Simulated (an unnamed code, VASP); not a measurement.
**C in VASP and in the unnamed code**

File INCAR:

```
PREC = Accurate ; ENCUT = 520
EDIFF = 1E-6 ; ISMEAR = 0
SIGMA = 0.15 ; LREAL = False
LASPH = True ; NELM = 100
ALGO = Normal ; ISIF = 2
LWAVE = False ; LCHARG = False
GGA = PE ; NBANDS = 16
```

KPOINTS

```
regular mesh
0
Gamma
  18 18 6
```

Contents of POSCAR:

```
C
1.0
    1.1756830526     -2.2855675599      0.0000000000
    1.1756830526      2.2855675599      0.0000000000
    0.0000000000      0.0000000000      8.7070207245
C
4
Direct
    0.0833329406      0.9166670594      0.7503043452
    0.5833329406      0.4166670594      0.2496956548
    0.9166670594      0.0833329406      0.2496956548
    0.4166670594      0.5833329406      0.7503043452
```

Input for the unnamed code:

```yaml
crystal:
  lattice:
    - [1.1756830526, -2.2855675599, 0.0]
    - [1.1756830526, 2.2855675599, 0.0]
    - [0.0, 0.0, 8.7070207245]
  atoms:
    - { symbol: C, position: [0.0833329406, 0.9166670594, 0.7503043452] }
    - { symbol: C, position: [0.5833329406, 0.4166670594, 0.2496956548] }
    - { symbol: C, position: [0.9166670594, 0.0833329406, 0.2496956548] }
    - { symbol: C, position: [0.4166670594, 0.5833329406, 0.7503043452] }
basis:
  ecutwfc: 520.0
kpoints:
  mp_grid: { grid: [18, 18, 6] }
hamiltonian:
  xc: pbe
  pseudopotentials: { kind: paw, paw: { folder: soft_1 } }
scf:
  occupations: { method: gaussian, width: 0.15 }
output:
  forces: true
  stress: true
  eigenvalues: true
```

Change from the starting cell: normal strain along x -0.0467, normal strain along y +0.0700.

Alike in both runs: task single point; functional PBE; k mesh 18 × 18 × 6; occupations gaussian, width 0.15 eV; no spin polarisation.

|  | VASP | unnamed code |
| --- | --- | --- |
| version | VASP 6.6.1 | unnamed code |
| potentials or method | VASP PAW PBE potentials, release 64 (C) | scalar-relativistic, plane waves, PAW |
| plane-wave cutoff (eV) | 520 | 520 |
| valence electrons in the cell | 16 | 16 |

```tsv
	VASP	unnamed code	unnamed code less VASP
gap on the k mesh at the Fermi level (eV)	0.70	0.70	+0.001
least direct gap on the mesh (eV)	0.70	0.71	+0.002
pressure (GPa)	-3.5	-3.8	-0.32
traceless stress, the component that is largest in VASP (GPa)	-39.92	-39.99	-0.068
rms of the force components (eV/Å)	0.390	0.374	-0.0160
```

Atom by atom the forces differ by 0.016 eV/Å (rms over components). The functional is the same, so the differences come from potentials, cutoffs and numerics.

Cost of the runs:

- unnamed code: 11 s of wall time on 2 threads of an Arm Neoverse V1, started by `dft run input.yaml --threads 2 --pin off --max-ram 4096MiB --backend cpu --events-out ev --progress --plain --runs-dir out`.

Each run was timed once on a host shared with other jobs, which can slow it. A time includes anything else that the run computed. The unnamed code was a development build. These times show the scale of the cost.
